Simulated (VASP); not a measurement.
# HfB (Fm-3m) in VASP: further runs

The runs below take HfB through single point, with LDA, PBE.

Program: VASP 6.6.1. These are calculated values, not measurements. Logs are shortened: lines on timing, memory, paths and dates and some standing lists are left out, and cuts for length are marked.

## 1. The cell of the first run

The structure is cubic, space group Fm-3m (No. 225). Conventional cell: a = 4.620 Å, b = 4.620 Å, c = 4.620 Å, α = 90.00°, β = 90.00°, γ = 90.00°. Within 3.1 Å of Hf (site symmetry m-3m) lie 6 B at 2.31 Å. B (site symmetry m-3m) has 6 Hf at 2.31 Å within 3.1 Å.

## 2. Single point, LDA

INCAR reads:

```
  PREC = Accurate
  ENCUT = 500
  EDIFF = 1E-6
  ISMEAR = -1
  SIGMA = 0.03
  LREAL = False
  LASPH = True
  NELM = 120
  ALGO = Normal
  ISIF = 2
  LWAVE = False
  LCHARG = True
  GGA = CA
  LELF = True
  LVHAR = True
  NBANDS = 14
  GGA_COMPAT = False
```

KPOINTS reads:

```
regular mesh
0
Gamma
  12 12 12
```

POSCAR reads:

```
HfB
1.0
    0.0000000000      2.3100000000      2.3100000000
    2.3100000000      0.0000000000      2.3100000000
    2.3100000000      2.3100000000      0.0000000000
Hf B
1 1
Direct
    0.5000000000      0.5000000000      0.5000000000
    0.0000000000      0.0000000000      0.0000000000
```

Potentials or basis: VASP PAW LDA potentials, release 64 (Hf_pv, B).

Launch:

```sh
> cat potpaw_LDA.64/Hf_pv/POTCAR potpaw_LDA.64/B/POTCAR > POTCAR
> mpirun -np 1 vasp_std > vasp.out
```

OUTCAR:

```text
PREC = Accurate
   ENCUT = 500
   EDIFF = 1E-6
   ISMEAR = -1
   LREAL = False
   LASPH = True
   NELM = 120
   ISIF = 2
   GGA = CA

 ion  position               nearest neighbor table
   1  0.500  0.500  0.500-   2 2.31   2 2.31   2 2.31   2 2.31   2 2.31   2 2.31
   2  0.000  0.000  0.000-   1 2.31   1 2.31   1 2.31   1 2.31   1 2.31   1 2.31

  LATTYP: Found a face centered cubic cell.
 ALAT       =     4.6200000000

  Lattice vectors:

 A1 = (   0.0000000000,   2.3100000000,   2.3100000000)
 A2 = (   2.3100000000,   0.0000000000,   2.3100000000)
 A3 = (   2.3100000000,   2.3100000000,   0.0000000000)

Analysis of symmetry for initial positions (statically):
=====================================================================
 Subroutine PRICEL returns:
 Original cell was already a primitive cell.

 Routine SETGRP: Setting up the symmetry group for a
 face centered cubic supercell.

 Subroutine GETGRP returns: Found 48 space group operations
 (whereof 48 operations were pure point group operations)
 out of a pool of 48 trial point group operations.

The static configuration has the point symmetry O_h .

Analysis of symmetry for dynamics (positions and initial velocities):
=====================================================================
 Subroutine PRICEL returns:
 Original cell was already a primitive cell.

 Routine SETGRP: Setting up the symmetry group for a
 face centered cubic supercell.

 Subroutine GETGRP returns: Found 48 space group operations
 (whereof 48 operations were pure point group operations)
 out of a pool of 48 trial point group operations.

The dynamic configuration has the point symmetry O_h .

 Subroutine INISYM returns: Found 48 space group operations
 (whereof 48 operations are pure point group operations),
 and found     1 'primitive' translations

----------------------------------------------------------------------------------------

                                     Primitive cell

  volume of cell :      24.6528

  direct lattice vectors                    reciprocal lattice vectors
     0.000000000  2.310000000  2.310000000    -0.216450216  0.216450216  0.216450216
     2.310000000  0.000000000  2.310000000     0.216450216 -0.216450216  0.216450216
     2.310000000  2.310000000  0.000000000     0.216450216  0.216450216 -0.216450216

  length of vectors
     3.266833329  3.266833329  3.266833329     0.374902772  0.374902772  0.374902772

  position of ions in fractional coordinates (direct lattice)
     0.500000000  0.500000000  0.500000000
     0.000000000  0.000000000  0.000000000

  ion indices of the primitive-cell ions
   primitive index   ion index
                 1           1
                 2           2

----------------------------------------------------------------------------------------

 KPOINTS: regular mesh

Automatic generation of k-mesh.
 Grid dimensions read from file:
 generate k-points for:   12   12   12

 Generating k-lattice:

  Cartesian coordinates                     Fractional coordinates (reciprocal lattice)
    -0.018037518  0.018037518  0.018037518     0.083333333  0.000000000  0.000000000
     0.018037518 -0.018037518  0.018037518     0.000000000  0.083333333  0.000000000
     0.018037518  0.018037518 -0.018037518     0.000000000  0.000000000  0.083333333

  Length of vectors
     0.031241898  0.031241898  0.031241898

  Shift w.r.t. Gamma in fractional coordinates (k-lattice)
     0.000000000  0.000000000  0.000000000

 Subroutine IBZKPT returns following result:
 ===========================================

 Found     72 irreducible k-points:

 Following reciprocal coordinates:
            Coordinates               Weight
  0.000000  0.000000  0.000000      1.000000
  0.083333  0.000000  0.000000      8.000000
  0.166667  0.000000  0.000000      8.000000
  0.250000  0.000000  0.000000      8.000000
  0.333333  0.000000  0.000000      8.000000
  0.416667  0.000000  0.000000      8.000000
[... 16 lines left out ...]
  0.500000  0.166667  0.000000     24.000000
 -0.416667  0.166667  0.000000     24.000000
 [... further k-points ...]
   k-points           NKPTS =     72   k-points in BZ     NKDIM =     72   number of bands    NBANDS=     14
   number of dos      NEDOS =    301   number of ions     NIONS =      2
   total plane-waves  NPLWV =  13824
   dimension x,y,z NGX =    24 NGY =   24 NGZ =   24
   dimension x,y,z NGXF=    48 NGYF=   48 NGZF=   48
   ions per type =               1   1
   NGX,Y,Z   is equivalent  to a cutoff of  12.21, 12.21, 12.21 a.u.
   NGXF,Y,Z  is equivalent  to a cutoff of  24.43, 24.43, 24.43 a.u.
 SYSTEM =  unknown system
   PREC   = accura    normal or accurate (medium, high low for compatibility)
   ISTART =      0    job   : 0-new  1-cont  2-samecut
   ICHARG =      2    charge: 1-file 2-atom 10-const
   ISPIN  =      1    spin polarized calculation?
   LNONCOLLINEAR =      F non collinear calculations
   LSORBIT =      F    spin-orbit coupling
   LASPH  =      T    aspherical Exc in radial PAW
   ENCUT  =  500.0 eV  36.75 Ry    6.06 a.u.   5.96  5.96  5.96*2*pi/ulx,y,z
   NELM   =    120;   NELMIN=  2; NELMDL= -5     # of ELM steps
   EDIFF  = 0.1E-05   stopping-criterion for ELM
   LREAL  =      F    real-space projection
   EDIFFG = 0.1E-04   stopping-criterion for IOM
   NSW    =      0    number of steps for IOM
   IBRION =     -1    ionic relax: 0-MD 1-quasi-New 2-CG
   NFREE  =      0    steps in history (QN), initial steepest desc. (CG)
   ISIF   =      2    stress and relaxation
   ISYM   =      2    0-nonsym 1-usesym 2-fastsym
   POTIM  = 0.5000    time-step for ionic-motion
   TEBEG  =    0.0;   TEEND  =   0.0 temperature during run
   PSTRESS=    0.0 pullay stress
   NELECT =      13.0000    total number of electrons
   NUPDOWN=      -1.0000    fix difference up-down
   EMIN   =  10.00;   EMAX   =-10.00  energy-range for DOS
   EFERMI =   0.00;   METHOD = LEGACY
   ISMEAR =    -1;   SIGMA  =   0.03  broadening in eV -4-tet -1-fermi 0-gaus
   EFERMI_NEDOS =   21; number of points for ismear=-14 and -15
   IALGO  =     38    algorithm
   IMIX   =      4    mixing-type and parameters
     AMIX     =   0.40;   BMIX     =  1.00
     AMIX_MAG =   1.60;   BMIX_MAG =  1.00
  volume/ion in A,a.u.               =      12.33        83.18
  Fermi-wavevector in a.u.,A,eV,Ry     =   1.322617  2.499383 23.800871  1.749315
  Thomas-Fermi vector in A             =   2.452285
   LORBIT       =      0    0 simple, 1 ext, 2 COOP (PROOUT), +10 PAW based schemes
   GGA     = CA    functional components
   LHFCALC =     F    Hartree Fock is set to
   AEXX    =    0.0000 exact exchange contribution
   IVDW    =     0    specifies the selected vdW correction
   LEPSILON=     F    determine dielectric tensor
   LRPA    =     F    only Hartree local field effects (RPA)
 non-spin polarized calculation
  energy-cutoff  :      500.00
  volume of cell :       24.65
 maximum number of plane-waves:       642
   NGX = 11   NGY = 11   NGZ = 11

 number of electron      13.0000002 magnetization

 Free energy of the ion-electron system (eV)
  ---------------------------------------------------
  ext. energy  EPLUGINS =         0.00000000
  ---------------------------------------------------
  free energy    TOTEN  =       -18.87793954 eV

  energy without entropy =      -18.87589359  energy(sigma->0) =      -18.87691657

 E-fermi :   5.0878     XC(G=0): -12.4529

 val. band max:        5.0516444062   @ k =   0.2500   0.0833   0.0000
 cond. band min:       5.0967351676   @ k =   0.5000   0.2500   0.0000
 fundamental gap:      0.0450907614
 Fermi energy:         5.0878475761

 k-point     1 :       0.0000    0.0000    0.0000
  band No.  band energies     occupation
      1     -23.0765      2.00000
      2     -23.0765      2.00000
      3     -23.0765      2.00000
      4      -4.3427      2.00000
      5       7.2068      0.00000
      6       7.2068      0.00000
      7       7.2068      0.00000
      8       9.0593      0.00000
      9       9.0593      0.00000
     10       9.0593      0.00000
     11       9.2497      0.00000
     12       9.2497      0.00000
     13      16.8485      0.00000
     14      18.2102      0.00000

 k-point     2 :       0.0833    0.0000    0.0000
  band No.  band energies     occupation
      1     -23.1299      2.00000
      2     -23.0819      2.00000
      3     -23.0819      2.00000
      4      -4.1403      2.00000
      5       6.5592      0.00000
      6       7.0287      0.00000
      7       7.0287      0.00000
      8       8.0030      0.00000
      9       8.0030      0.00000
     10       9.4011      0.00000
     11      10.8869      0.00000
     12      10.8869      0.00000
     13      17.3588      0.00000
     14      18.4203      0.00000

 k-point     3 :       0.1667    0.0000    0.0000
  band No.  band energies     occupation
      1     -23.2730      2.00000
      2     -23.0966      2.00000
      3     -23.0966      2.00000
      4      -3.5632      2.00000
      5       5.3621      0.00021
      6       6.0263      0.00000
      7       6.0263      0.00000
      8       8.2415      0.00000
      9       8.2415      0.00000
     10       9.8439      0.00000
     11      12.8299      0.00000
     12      12.8299      0.00000
     13      18.6477      0.00000
     14      18.9150      0.00000

 k-point     4 :       0.2500    0.0000    0.0000
  band No.  band energies     occupation
      1     -23.4621      2.00000
      2     -23.1166      2.00000
      3     -23.1166      2.00000
      4      -2.6946      2.00000
      5       4.1218      2.00000
      6       5.0353      1.70421
      7       5.0353      1.70420
      8       9.0357      0.00000
      9       9.0357      0.00000
     10      10.2426      0.00000
     11      14.8791      0.00000
     12      14.8791      0.00000
     13      18.5877      0.00000
     14      19.3250      0.00000

 k-point     5 :       0.3333    0.0000    0.0000
  band No.  band energies     occupation
      1     -23.6445      2.00000
      2     -23.1364      2.00000
      3     -23.1364      2.00000
      4      -1.6543      2.00000
      5       2.9619      2.00000
      6       4.2990      2.00000
      7       4.2990      2.00000
      8      10.0607      0.00000
      9      10.0607      0.00000
     10      10.7958      0.00000
     11      16.8760      0.00000
[... 276 lines left out ...]
 k-point    22 :       0.4167    0.1667    0.0000
  band No.  band energies     occupation
      1     -23.6657      2.00000
      2     -23.2330      2.00000
      3     -23.2075      2.00000
      4      -0.9771      2.00000
      5       2.2724      2.00000
      6       4.0749      2.00000
      7       4.8511      1.99925
      8       8.6107      0.00000
      9      11.5495      0.00000
     10      12.3530      0.00000
     11      15.1698      0.00000
     12      16.5682      0.00000
     13      19.1244      0.00000
     14      19.3560      0.00000

 k-point    23 :       0.5000    0.1667    0.0000
  band No.  band energies     occupation
      1     -23.7435      2.00000
      2     -23.2711      2.00000
      3     -23.2032      2.00000
      4      -0.0406      2.00000
      5       1.4631      2.00000
      6       3.9071      2.00000
      7       4.3428      2.00000
      8       9.6247      0.00000
      9      11.7576      0.00000
     10      12.4447      0.00000
     11      15.7566      0.00000
     12      16.6167      0.00000
     13      18.8273      0.00000
     14      19.3292      0.00000

 k-point    24 :      -0.4167    0.1667    0.0000
  band No.  band energies     occupation
      1     -23.7502      2.00000
      2     -23.2972      2.00000
      3     -23.1848      2.00000
      4       0.4988      2.00000
      5       0.9589      2.00000
      6       3.9165      2.00000
      7       4.0743      2.00000
      8      10.7800      0.00000
      9      11.1086      0.00000
     10      11.9862      0.00000
     11      15.9994      0.00000
     12      16.9694      0.00000
     13      18.3023      0.00000
     14      19.3276      0.00000

 [... further k-points ...]

------------------------ aborting loop because EDIFF is reached ----------------------------------------

  FORCE on cell =-STRESS in cart. coord.  units (eV):
  Direction    XX          YY          ZZ          XY          YZ          ZX
  --------------------------------------------------------------------------------------
  -------------------------------------------------------------------------------------
  Total        3.0817392      3.0817392      3.0817392      0.0000000      0.0000000     -0.0000000
  in kB      200.2813590    200.2813590    200.2813590      0.0000000      0.0000000     -0.0000000
  external PRESSURE =     200.2813590 kB  Pullay stress =       0.0000000 kB

 VOLUME and BASIS-vectors are now :
 -----------------------------------------------------------------------------
  energy-cutoff  :      500.00
  volume of cell :       24.65
      direct lattice vectors                 reciprocal lattice vectors
     0.000000000  2.310000000  2.310000000    -0.216450216  0.216450216  0.216450216
     2.310000000  0.000000000  2.310000000     0.216450216 -0.216450216  0.216450216
     2.310000000  2.310000000  0.000000000     0.216450216  0.216450216 -0.216450216

 POSITION                                       TOTAL-FORCE (eV/Angst)
 -----------------------------------------------------------------------------------
      2.31000      2.31000      2.31000         0.000000      0.000000      0.000000
      0.00000      0.00000      0.00000        -0.000000     -0.000000     -0.000000
 -----------------------------------------------------------------------------------
    total drift:                                0.000000     -0.000000      0.000000

  FREE ENERGIE OF THE ION-ELECTRON SYSTEM (eV)
  ---------------------------------------------------
  free  energy   TOTEN  =       -18.8779395417 eV

  energy  without entropy=      -18.8758935911  energy(sigma->0) =      -18.87691657
```

Run time: 23 s. Hardware: 1 thread of Intel Xeon 8481C, shared host; peak memory 0.14 GiB.

Results:

```yaml
Free_energy: -18.8779 eV
Pressure: 20.0 GPa
Band_gap_on_the_k_mesh: zero (an odd number of electrons rules out a gap without spin polarisation)
```

Levels at points of the mesh, in eV from the Fermi level:
```
           k point  band 4  band 5  band 6  band 7  band 8  band 9  band 10  band 11
(0.00, 0.00, 0.00)   -9.43    2.12    2.12    2.12    3.97    3.97     3.97     4.16
(0.50, 0.00, 0.00)   -4.99   -3.84   -1.39   -1.39    6.42    6.42     7.49     8.57
(0.50, 0.50, 0.00)   -6.61   -1.14   -0.79    2.43    2.43    6.18     7.78     7.78
```

Caveat: the cell stands under pressure; spin-orbit coupling is left out, which moves the levels of the heavy elements; an odd number of electrons without spin polarisation forces a metal; a magnetic or distorted state may lie lower.

## 3. Single point, PBE

INCAR reads:

```
SYSTEM = HfB
PREC = Accurate
ENCUT = 500
EDIFF = 1E-6
ISMEAR = -1
SIGMA = 0.03
LREAL = .False.
LASPH = .True.
NELM = 120
ALGO = Normal
ISIF = 2
LWAVE = .False.
LCHARG = .True.
GGA = PE
LELF = .True.
LVHAR = .True.
NBANDS = 14
GGA_COMPAT = .False.
```

KPOINTS reads:

```
Automatic mesh
0
Gamma
  12 12 12
  0 0 0
```

POSCAR is that of step 2.

Potentials or basis: VASP PAW PBE potentials, release 64 (Hf_pv, B).

Launch:

```sh
> cat potpaw_PBE.64/Hf_pv/POTCAR potpaw_PBE.64/B/POTCAR > POTCAR
> mpirun -np 1 vasp_std > vasp.out
```

Run time: 12 s. Hardware: 1 thread of Intel Xeon 8481C, shared host; peak memory 0.15 GiB.

The run converged. Its results:

```yaml
Free_energy: -17.1577 eV
Pressure: 30.7 GPa
Band_gap_on_the_k_mesh: zero (an odd number of electrons rules out a gap without spin polarisation)
```

Levels at points of the mesh, in eV from the Fermi level:
```
           k point  band 3  band 4  band 5  band 6  band 7  band 8  band 9  band 10  band 11  band 12
(0.00, 0.00, 0.00)  -28.31   -9.58    2.19    2.19    2.19    3.95    3.95     3.95     4.22     4.22
(0.50, 0.00, 0.00)  -28.38   -5.03   -4.07   -1.38   -1.38    6.53    6.53     7.59     8.45    14.01
(0.50, 0.50, 0.00)  -28.57   -6.74   -1.11   -0.91    2.37    2.37    6.25     7.91     7.91     9.43
```

Caveat: the cell stands under pressure; spin-orbit coupling is left out, which moves the levels of the heavy elements; an odd number of electrons without spin polarisation forces a metal; a magnetic or distorted state may lie lower.

## 4. Single point, LDA (12.82 Å³/atom)

This run uses another cell than the first one, of 12.82 Å³/atom.

INCAR reads:

```
SYSTEM = HfB
PREC     = Accurate       ! precision mode
ENCUT    = 500            ! plane-wave cutoff, eV
EDIFF    = 1E-6           ! SCF threshold, eV
ISMEAR   = -1             ! smearing method
SIGMA    = 0.03           ! smearing width, eV
LREAL    = .FALSE.        ! projectors in reciprocal space
LASPH    = .TRUE.         ! aspherical terms in the spheres
NELM     = 120            ! most SCF steps
ALGO     = Normal         ! electronic algorithm
ISIF     = 2              ! what is computed and relaxed
LWAVE    = .FALSE.        ! write WAVECAR
LCHARG   = .TRUE.         ! write CHGCAR
GGA      = CA             ! functional
LELF     = .TRUE.         ! ELF
LVHAR    = .TRUE.       
NBANDS   = 14             ! bands
GGA_COMPAT= .FALSE.
```

KPOINTS reads:

```
Automatic mesh
0
G
  12 12 12
  0 0 0
```

POSCAR reads:

```
HfB
1.0
    0.0000000000      2.3403982228      2.3403982228
    2.3403982228      0.0000000000      2.3403982228
    2.3403982228      2.3403982228      0.0000000000
Hf B
1 1
Direct
    0.5000000000      0.5000000000      0.5000000000
    0.0000000000      0.0000000000      0.0000000000
```

Potentials or basis: VASP PAW LDA potentials, release 64 (Hf_pv, B).

Launch:

```sh
> cat potpaw_LDA.64/Hf_pv/POTCAR potpaw_LDA.64/B/POTCAR > POTCAR
> mpirun -np 1 vasp_std > vasp.out
```

Wall time 13 s (1 thread of Intel Xeon 8481C, shared host); peak memory 0.15 GiB.

Results (log left out):

| Item | Value |
| --- | --- |
| Free energy | -18.9707 eV |
| Pressure | 10.2 GPa |
| Band gap on the k mesh | zero (an odd number of electrons rules out a gap without spin polarisation) |

Levels at points of the mesh, in eV from the Fermi level:
```
           k point  band 4  band 5  band 6  band 7  band 8  band 9  band 10  band 11
(0.00, 0.00, 0.00)   -9.31    2.07    2.07    2.07    3.85    3.85     3.85     4.01
(0.50, 0.00, 0.00)   -4.87   -3.99   -1.32   -1.32    6.15    6.15     7.15     8.35
(0.50, 0.50, 0.00)   -6.51   -1.04   -0.92    2.28    2.28    5.92     7.44     7.44
```

Caveat: the cell stands under pressure; spin-orbit coupling is left out, which moves the levels of the heavy elements; an odd number of electrons without spin polarisation forces a metal; a magnetic or distorted state may lie lower.

## 5. The runs side by side

| level | potentials or basis | cell | gap on the mesh (eV) | pressure (GPa) |
| --- | --- | --- | --- | --- |
| LDA | VASP PAW LDA potentials, release 64 (Hf_pv, B) | a = 3.267 Å, angles 60.0°, 2 atoms | none | 20.0 |
| PBE | VASP PAW PBE potentials, release 64 (Hf_pv, B) | a = 3.267 Å, angles 60.0°, 2 atoms | none | 30.7 |
| LDA | VASP PAW LDA potentials, release 64 (Hf_pv, B) | a = 3.310 Å, angles 60.0°, 2 atoms | none | 10.2 |

Alike in all rows: task single point; no spin polarisation; k mesh 12 × 12 × 12; cutoff (eV) 500; smearing fermi-dirac 0.03 eV.

Caveats: the cell stands under pressure; spin-orbit coupling is left out, which moves the levels of the heavy elements; an odd number of electrons without spin polarisation forces a metal; a magnetic or distorted state may lie lower.

Absolute energies hang on the potentials; compare differences alone.

The gap in the log of VASP goes by the Fermi energy; the results here count the filled bands.